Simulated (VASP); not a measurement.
# SiC12 in VASP: further runs, part 2 of 2

VASP 6.6.1.

**5. Single point, PBE**

File INCAR:

```
PREC     = Accurate       # precision mode
ENCUT    = 520            # plane-wave cutoff, eV
EDIFF    = 1E-7           # SCF threshold, eV
ISMEAR   = 0              # smearing method
SIGMA    = 0.1            # smearing width, eV
LREAL    = F              # projectors in reciprocal space
LASPH    = T              # aspherical terms in the spheres
NELM     = 60             # most SCF steps
ALGO     = Normal         # electronic algorithm
ISIF     = 2              # what is computed and relaxed
LWAVE    = F              # write WAVECAR
LCHARG   = F              # write CHGCAR
LDIPOL   = T            
IDIPOL   = 3            
DIPOL    = 0.5 0.5 0.328
GGA      = PE             # functional
NBANDS   = 38             # bands
```

File KPOINTS:

```
regular mesh
0
Gamma
  6 3 1
```

File POSCAR:

```
SiC12
1.0
    4.9326910638      0.0000000000      0.0000000000
   -1.2331727659      8.7858796652      0.0000000000
    0.0000000000      0.0000000000     20.2907143276
C Si
12 1
Direct
    0.0197005045      0.0788020181      0.1971345087
    0.5197005045      0.0788020181      0.1971345087
    0.2746256306      0.0985025226      0.2311704171
    0.7746256306      0.0985025226      0.2311704171
    0.2844758829      0.1379035317      0.2992422339
    0.7844758829      0.1379035317      0.2992422339
    0.0392966974      0.1571967136      0.3324023517
    0.5392966974      0.1571967136      0.3324023517
    0.0496769426      0.1987212268      0.4035397394
    0.5496769426      0.1987212268      0.4035397394
    0.3040736089      0.2163107297      0.4332382875
    0.8040736089      0.2163107297      0.4332382875
    0.6790736089      0.7163107297      0.4761926684
```

Potentials or basis: VASP PAW PBE potentials, release 64 (C, Si).

Command:

```sh
$ cat potpaw_PBE.64/C/POTCAR potpaw_PBE.64/Si/POTCAR > POTCAR
$ mpirun -np 1 vasp_std > vasp.out
```

OUTCAR:

```text
PREC = Accurate
   ENCUT = 520
   EDIFF = 1E-7
   ISMEAR = 0
   LREAL = F
   LASPH = T
   NELM = 60
   ISIF = 2
   GGA = PE

 ion  position               nearest neighbor table
   1  0.020  0.079  0.197-   3 1.42   4 1.42
   2  0.520  0.079  0.197-   4 1.42   3 1.42
   3  0.275  0.099  0.231-   1 1.42   2 1.42   5 1.42
   4  0.775  0.099  0.231-   2 1.42   1 1.42   6 1.42
   5  0.284  0.138  0.299-   8 1.41   7 1.41   3 1.42
   6  0.784  0.138  0.299-   7 1.41   8 1.41   4 1.42
   7  0.039  0.157  0.332-   6 1.41   5 1.41   9 1.49
   8  0.539  0.157  0.332-   5 1.41   6 1.41  10 1.49
   9  0.050  0.199  0.404-  11 1.38  12 1.38   7 1.49
  10  0.550  0.199  0.404-  12 1.38  11 1.38   8 1.49
  11  0.304  0.216  0.433-   9 1.38  10 1.38
  12  0.804  0.216  0.433-  10 1.38   9 1.38
  13  0.679  0.716  0.476-

  LATTYP: Found a simple monoclinic cell.
 ALAT       =     4.9326910638
 B/A-ratio  =     4.1135181720
[... 613 lines left out ...]

 vacuum level on the upper side and lower side of the slab       (xc-potential included)        -0.630         0.616

  FORCE on cell =-STRESS in cart. coord.  units (eV):
  Direction    XX          YY          ZZ          XY          YZ          ZX
  --------------------------------------------------------------------------------------
  -------------------------------------------------------------------------------------
  Total       -0.9261300     -0.9879342      2.8952245      0.0022350      0.7465233     -0.0001247
  in kB       -1.6873921     -1.7999984      5.2750469      0.0040722      1.3601520     -0.0002273
  external PRESSURE =       0.5958855 kB  Pullay stress =       0.0000000 kB

 VOLUME and BASIS-vectors are now :
 -----------------------------------------------------------------------------
  energy-cutoff  :      520.00
  volume of cell :      879.36
      direct lattice vectors                 reciprocal lattice vectors
     4.932691064  0.000000000  0.000000000     0.202729096  0.028454749  0.000000000
    -1.233172766  8.785879665  0.000000000     0.000000000  0.113818996  0.000000000
     0.000000000  0.000000000 20.290714328     0.000000000  0.000000000  0.049283627

 POSITION                                       TOTAL-FORCE (eV/Angst)
 -----------------------------------------------------------------------------------
     -0.00000      0.69235      4.00000        -0.000708      0.406841      1.657582
      2.46635      0.69235      4.00000         0.000713      0.418511      1.655406
      1.23317      0.86543      4.69061         0.006366     -0.808921     -3.210594
      3.69952      0.86543      4.69061        -0.006307     -0.806958     -3.222934
      1.23317      1.21160      6.07184         0.018537      0.360719      1.427359
      3.69952      1.21160      6.07184        -0.019499      0.365272      1.435375
     -0.00001      1.38111      6.74468         0.010170      0.005676      0.042307
      2.46633      1.38111      6.74468        -0.009075     -0.025493      0.043132
     -0.00002      1.74594      8.18811         0.013025     -0.057199     -0.267640
      2.46633      1.74594      8.18811        -0.012825     -0.112063     -0.433936
      1.23315      1.90048      8.79071         0.066586      0.204017      0.399249
      3.69950      1.90048      8.79071        -0.066204      0.151464      0.475324
      2.46633      6.29342      9.66229        -0.000778     -0.101867     -0.000631
 -----------------------------------------------------------------------------------
    total drift:                                0.000108     -0.000120      0.000180

  FREE ENERGIE OF THE ION-ELECTRON SYSTEM (eV)
  ---------------------------------------------------
  free  energy   TOTEN  =       -98.5556636809 eV

  energy  without entropy=      -98.4369768513  energy(sigma->0) =      -98.49632027

 vacuum level on the upper side and lower side of the slab         0.927         2.205
```

OSZICAR:

```text
N       E                     dE             d eps       ncg     rms          rms(c)
DAV:   1     0.422592851847E+03    0.42259E+03   -0.17381E+04   848   0.958E+02
DAV:   2    -0.103825500040E+02   -0.43298E+03   -0.40299E+03  1152   0.212E+02
DAV:   3    -0.109257388839E+03   -0.98875E+02   -0.97833E+02   948   0.106E+02
DAV:   4    -0.113364257503E+03   -0.41069E+01   -0.40578E+01   868   0.284E+01
[... 25 lines left out ...]
DAV:  30    -0.985556618489E+02   -0.65103E-05   -0.14543E-06   726   0.162E-03    0.222E-03
DAV:  31    -0.985556629617E+02   -0.11128E-05   -0.33215E-07   748   0.851E-04    0.132E-03
DAV:  32    -0.985556634408E+02   -0.47909E-06   -0.51418E-08   680   0.471E-04    0.600E-04
DAV:  33    -0.985556636237E+02   -0.18285E-06   -0.24214E-08   616   0.286E-04    0.153E-04
DAV:  34    -0.985556636809E+02   -0.57217E-07   -0.35438E-09   524   0.179E-04
   1 F= -.98555664E+02 E0= -.98496320E+02  d E =-.118687E+00
```

Run time: 15 min. Hardware: 1 thread of Intel Xeon Platinum 8488C (Sapphire Rapids), shared host; peak memory 0.97 GiB.

What came out:

| Item | Value |
| --- | --- |
| Free energy | -98.5557 eV |
| Largest force | 3.322 eV/Å |
| Band gap on the k mesh | zero (bands 26 and 27 overlap by 0.03 eV) |

Forces in eV/Å, atoms in the order of the input:
```
C   -0.001  0.407  1.658
C    0.001  0.419  1.655
C    0.006 -0.809 -3.211
C   -0.006 -0.807 -3.223
C    0.019  0.361  1.427
C   -0.019  0.365  1.435
C    0.010  0.006  0.042
C   -0.009 -0.025  0.043
C    0.013 -0.057 -0.268
C   -0.013 -0.112 -0.434
C    0.067  0.204  0.399
C   -0.066  0.151  0.475
Si  -0.001 -0.102 -0.001
```

**6. Overview**

```tsv
cell	gap on the mesh (eV)	largest force (eV/Å)
as given, atomic positions A	none	4.09
as given, atomic positions B	none	4.16
as given, atomic positions C	-	3.55
as given, atomic positions D	none	3.32
```

Alike in all rows: task single point; level PBE; potentials or basis VASP PAW PBE potentials, release 64 (C, Si); no spin polarisation; k mesh 6 × 3 × 1; cutoff (eV) 520; smearing gaussian 0.1 eV.

Absolute energies hang on the potentials; compare differences alone.
